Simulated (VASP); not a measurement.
Write the native input for VASP 6.6.1 that does the following.

| Item | Value |
| --- | --- |
| Task | single point |
| Functional | PBE |
| Potentials or basis | VASP PAW PBE potentials, release 64 (Ag, Cl) |
| Cutoff | 500 eV |
| k mesh | 8 × 8 × 8 |
| Occupations | gaussian, width 0.02 eV |
| Spin | no spin polarisation |
| Dipole correction | no |
| Further INCAR settings | ALGO = Normal; EDIFF = 1e-06; NBANDS = 16 |

The structure of AgCl lies in POSCAR:

```
AgCl
1.0
    0.0000000000      2.8049596643      2.8049596643
    2.8049596643      0.0000000000      2.8049596643
    2.8049596643      2.8049596643      0.0000000000
Ag Cl
1 1
Direct
    0.0000000000      0.0000000000      0.0000000000
    0.5000000000      0.5000000000      0.5000000000
```

These files were run (other wordings do the same):

INCAR

```
PREC = Accurate
ENCUT = 500
EDIFF = 1E-6
ISMEAR = 0
SIGMA = 0.02
LREAL = False
LASPH = True
NELM = 120
ALGO = Normal
ISIF = 2
LWAVE = False
LCHARG = False
GGA = PE
NBANDS = 16
GGA_COMPAT = False
```

KPOINTS

```
regular mesh
0
Gamma
  8 8 8
```

Potentials or basis: VASP PAW PBE potentials, release 64 (Ag, Cl).

Launch:

```sh
$ cat potpaw_PBE.64/Ag/POTCAR potpaw_PBE.64/Cl/POTCAR > POTCAR
$ mpirun -np 1 vasp_std > vasp.out
```

It gave:

* Pressure: -0.1 GPa
* Band gap on the k mesh: 0.92 eV (least direct gap 3.08 eV)

It took 30 s on 1 thread of Intel(R) Xeon(R) Platinum 8259CL CPU @ 2.50GHz (Skylake/Cascade Lake) (shared host), peak memory 0.17 GiB.
